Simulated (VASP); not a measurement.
# W3Au (Pm-3m) in VASP: single point with PBEsol

Aim: the single point of W3Au with PBEsol.

All numbers are computed with VASP 6.6.1; they aren't measurements. Logs are shortened: lines on timing, memory, paths and dates and some standing lists are left out, and cuts for length are marked.

## (1) The cell of the first run

It takes space group Pm-3m (No. 221, cubic). The conventional cell has a = 3.974 Å, b = 3.974 Å, c = 3.974 Å, α = 90.00°, β = 90.00°, γ = 90.00°. W (site symmetry 4/mmm) has 8 W at 2.81 Å and 4 Au at 2.81 Å within 3.7 Å. Within 3.7 Å of Au (site symmetry m-3m) lie 12 W at 2.81 Å.

## (2) Single point, PBEsol

Contents of INCAR:

```
SYSTEM = W3Au
  ALGO = Normal
  EDIFF = 1E-6
  ENCUT = 500
  GGA = PS
  GGA_COMPAT = .False.
  ISIF = 2
  ISMEAR = -1
  LASPH = .True.
  LCHARG = .True.
  LELF = .True.
  LREAL = .False.
  LVHAR = .True.
  LWAVE = .False.
  NBANDS = 34
  NELM = 120
  PREC = Accurate
  SIGMA = 0.05
```

Contents of KPOINTS:

```
k-points
0
Gamma
  6 6 6
  0 0 0
```

Contents of POSCAR:

```
W3Au
1.0
    3.9741444658      0.0000000000      0.0000000000
    0.0000000000      3.9741444658      0.0000000000
    0.0000000000      0.0000000000      3.9741444658
W Au
3 1
Direct
    0.0000000000      0.0000000000      0.0000000000
    0.0000000000      0.5000000000      0.5000000000
    0.5000000000      0.0000000000      0.5000000000
    0.5000000000      0.5000000000      0.0000000000
```

Potentials or basis: VASP PAW PBE potentials, release 64 (W_sv, Au).

Command:

```
$ cat potpaw_PBE.64/W_sv/POTCAR potpaw_PBE.64/Au/POTCAR > POTCAR
$ mpirun -np 1 vasp_std > vasp.out
```

OUTCAR:

```text
SYSTEM = W3Au
   EDIFF = 1E-6
   ENCUT = 500
   GGA = PS
   ISIF = 2
   ISMEAR = -1
   LASPH = .True.
   LREAL = .False.
   NELM = 120
   PREC = Accurate

 ion  position               nearest neighbor table
   1  0.000  0.000  0.000-   2 2.81   3 2.81   4 2.81   2 2.81   3 2.81   2 2.81   4 2.81   2 2.81
                             3 2.81   4 2.81   3 2.81   4 2.81
   2  0.000  0.500  0.500-   1 2.81   3 2.81   4 2.81   1 2.81   4 2.81   1 2.81   3 2.81   1 2.81
                             3 2.81   4 2.81   4 2.81   3 2.81
   3  0.500  0.000  0.500-   1 2.81   2 2.81   4 2.81   1 2.81   4 2.81   2 2.81   4 2.81   4 2.81
                             1 2.81   2 2.81   1 2.81   2 2.81
   4  0.500  0.500  0.000-   1 2.81   2 2.81   3 2.81   2 2.81   3 2.81   1 2.81   3 2.81   3 2.81
                             1 2.81   2 2.81   2 2.81   1 2.81

  LATTYP: Found a simple cubic cell.
 ALAT       =     3.9741444658

  Lattice vectors:

 A1 = (   3.9741444658,   0.0000000000,   0.0000000000)
 A2 = (   0.0000000000,   3.9741444658,   0.0000000000)
 A3 = (   0.0000000000,   0.0000000000,   3.9741444658)

Analysis of symmetry for initial positions (statically):
=====================================================================
 Subroutine PRICEL returns:
 Original cell was already a primitive cell.

 Routine SETGRP: Setting up the symmetry group for a
 simple cubic supercell.

 Subroutine GETGRP returns: Found 48 space group operations
 (whereof 16 operations were pure point group operations)
 out of a pool of 48 trial point group operations.

The static configuration has the point symmetry D_4h.
 The point group associated with its full space group is O_h .

Analysis of symmetry for dynamics (positions and initial velocities):
=====================================================================
 Subroutine PRICEL returns:
 Original cell was already a primitive cell.

 Routine SETGRP: Setting up the symmetry group for a
 simple cubic supercell.

 Subroutine GETGRP returns: Found 48 space group operations
 (whereof 16 operations were pure point group operations)
 out of a pool of 48 trial point group operations.

The dynamic configuration has the point symmetry D_4h.
 The point group associated with its full space group is O_h .

 Subroutine INISYM returns: Found 48 space group operations
 (whereof 16 operations are pure point group operations),
 and found     1 'primitive' translations

----------------------------------------------------------------------------------------

[... 92 lines left out ...]
   LREAL  =      F    real-space projection
   EDIFFG = 0.1E-04   stopping-criterion for IOM
   NSW    =      0    number of steps for IOM
   IBRION =     -1    ionic relax: 0-MD 1-quasi-New 2-CG
   NFREE  =      0    steps in history (QN), initial steepest desc. (CG)
   ISIF   =      2    stress and relaxation
   ISYM   =      2    0-nonsym 1-usesym 2-fastsym
   POTIM  = 0.5000    time-step for ionic-motion
   TEBEG  =    0.0;   TEEND  =   0.0 temperature during run
   PSTRESS=    0.0 pullay stress
   NELECT =      53.0000    total number of electrons
   NUPDOWN=      -1.0000    fix difference up-down
   EMIN   =  10.00;   EMAX   =-10.00  energy-range for DOS
   EFERMI =   0.00;   METHOD = LEGACY
   ISMEAR =    -1;   SIGMA  =   0.05  broadening in eV -4-tet -1-fermi 0-gaus
   EFERMI_NEDOS =   21; number of points for ismear=-14 and -15
   IALGO  =     38    algorithm
   IMIX   =      4    mixing-type and parameters
     AMIX     =   0.40;   BMIX     =  1.00
     AMIX_MAG =   1.60;   BMIX_MAG =  1.00
  volume/ion in A,a.u.               =      15.69       105.89
  Fermi-wavevector in a.u.,A,eV,Ry     =   1.547354  2.924076 32.576507  2.394306
  Thomas-Fermi vector in A             =   2.652460
   LORBIT       =      0    0 simple, 1 ext, 2 COOP (PROOUT), +10 PAW based schemes
   GGA     = PS    functional components
   LHFCALC =     F    Hartree Fock is set to
   AEXX    =    0.0000 exact exchange contribution
   IVDW    =     0    specifies the selected vdW correction
   LEPSILON=     F    determine dielectric tensor
   LRPA    =     F    only Hartree local field effects (RPA)
 non-spin polarized calculation
  energy-cutoff  :      500.00
  volume of cell :       62.77
 maximum number of plane-waves:      1628
 NGX is ok and might be reduce to    30

 number of electron      52.9999994 magnetization

 Free energy of the ion-electron system (eV)
  ---------------------------------------------------
  ext. energy  EPLUGINS =         0.00000000
  ---------------------------------------------------
  free energy    TOTEN  =       -44.31508656 eV

  energy without entropy =      -44.30226756  energy(sigma->0) =      -44.30867706

 E-fermi :  11.1622     XC(G=0): -13.7223

 val. band max:       11.1321499380   @ k =   0.3333   0.0000   0.0000
 cond. band min:      11.1832017378   @ k =   0.3333   0.3333   0.3333
 fundamental gap:      0.0510517998
 Fermi energy:        11.1621950048

 k-point     1 :       0.0000    0.0000    0.0000
  band No.  band energies     occupation
      1     -62.6514      2.00000
      2     -62.5224      2.00000
      3     -62.5224      2.00000
      4     -27.2555      2.00000
      5     -27.2555      2.00000
      6     -27.2555      2.00000
[... 729 lines left out ...]
     33      14.2760      0.00000
     34      16.2962      0.00000

------------------------ aborting loop because EDIFF is reached ----------------------------------------

  FORCE on cell =-STRESS in cart. coord.  units (eV):
  Direction    XX          YY          ZZ          XY          YZ          ZX
  --------------------------------------------------------------------------------------
  -------------------------------------------------------------------------------------
  Total        0.1510477      0.1510477      0.1510477      0.0000000      0.0000000      0.0000000
  in kB        3.8556159      3.8556159      3.8556159      0.0000000      0.0000000      0.0000000
  external PRESSURE =       3.8556159 kB  Pullay stress =       0.0000000 kB

 VOLUME and BASIS-vectors are now :
 -----------------------------------------------------------------------------
  energy-cutoff  :      500.00
  volume of cell :       62.77
      direct lattice vectors                 reciprocal lattice vectors
     3.974144466  0.000000000  0.000000000     0.251626484  0.000000000  0.000000000
     0.000000000  3.974144466  0.000000000     0.000000000  0.251626484  0.000000000
     0.000000000  0.000000000  3.974144466     0.000000000  0.000000000  0.251626484

 POSITION                                       TOTAL-FORCE (eV/Angst)
 -----------------------------------------------------------------------------------
      0.00000      0.00000      0.00000         0.000000      0.000000      0.000000
      0.00000      1.98707      1.98707         0.000000      0.000000      0.000000
      1.98707      0.00000      1.98707         0.000000      0.000000      0.000000
      1.98707      1.98707      0.00000         0.000000      0.000000      0.000000
 -----------------------------------------------------------------------------------
    total drift:                                0.000000      0.000000     -0.000000

  FREE ENERGIE OF THE ION-ELECTRON SYSTEM (eV)
  ---------------------------------------------------
  free  energy   TOTEN  =       -44.3150865568 eV

  energy  without entropy=      -44.3022675587  energy(sigma->0) =      -44.30867706
```

It took 32 s on 1 thread of Intel Xeon (Emerald Rapids), shared host; peak memory 0.19 GiB.

Results:

```yaml
Free_energy: -44.3151 eV
Pressure: 0.4 GPa
Band_gap_on_the_k_mesh: zero (an odd number of electrons rules out a gap without spin polarisation)
```

Caveat: the PAW data sets were made with another functional, which shifts forces and pressure a little; spin-orbit coupling is left out, which moves the levels of the heavy elements.

The gap in the log of VASP goes by the Fermi energy; the results here count the filled bands.